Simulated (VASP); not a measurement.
Input of a VASP 6.6.1 run:

File INCAR:

```
PREC = Accurate
ENCUT = 1000
EDIFF = 1E-8
ISMEAR = -1
SIGMA = 0.08
LREAL = False
LASPH = True
NELM = 120
ALGO = Normal
ISIF = 2
LWAVE = False
LCHARG = False
GGA = PE
LEFG = True
NBANDS = 28
GGA_COMPAT = False
```

The input KPOINTS:

```
Automatic mesh
0
Gamma
  7 7 7
```

POSCAR

```
BaTiO3
1.0
    4.1197940000      0.0000000000      0.0000000000
    0.0000000000      4.1197940000      0.0000000000
    0.0000000000      0.0000000000      4.0180000000
Ba Ti O
1 1 3
Direct
    0.0000000000      0.0000000000      0.0000000000
    0.5000000000      0.5000000000      0.4820000000
    0.5000000000      0.5000000000      0.0160000000
    0.5000000000      0.0000000000      0.5150000000
    0.0000000000      0.5000000000      0.5150000000
```

Potentials or basis: VASP PAW PBE potentials, release 64 (Ba_sv, Ti_sv, O_h).

The run is started by

```sh
$ cat potpaw_PBE.64/Ba_sv/POTCAR potpaw_PBE.64/Ti_sv/POTCAR potpaw_PBE.64/O_h/POTCAR > POTCAR
$ mpirun -np 1 vasp_std > vasp.out
```

Problem. What does it give for the pressure?

Solution. -4.5 GPa.

Problem. Estimate the band gap on the k mesh.

Solution. 1.74 eV (least direct gap 1.98 eV).

Stress tensor (GPa, compression positive):
```
-6.48  0.00  0.00
 0.00 -6.48  0.00
 0.00  0.00 -0.61
```

Caveat: the cell differs from its parent crystal (equal xx and yy strain of +3 %); the stress differs along the axes, from -6 to -1 GPa; without QUAD_EFG the Cq values of the log hold for a quadrupole moment of 1 mb, not for the nuclei; spin-orbit coupling is left out, which moves the levels of the heavy elements. A k mesh can miss the band edges.

Cost: the VASP run behind this (5 atoms in its input) took 5.8 min on one MPI rank of Intel Xeon Platinum 8259CL (Skylake/Cascade Lake). The host was shared with other jobs.
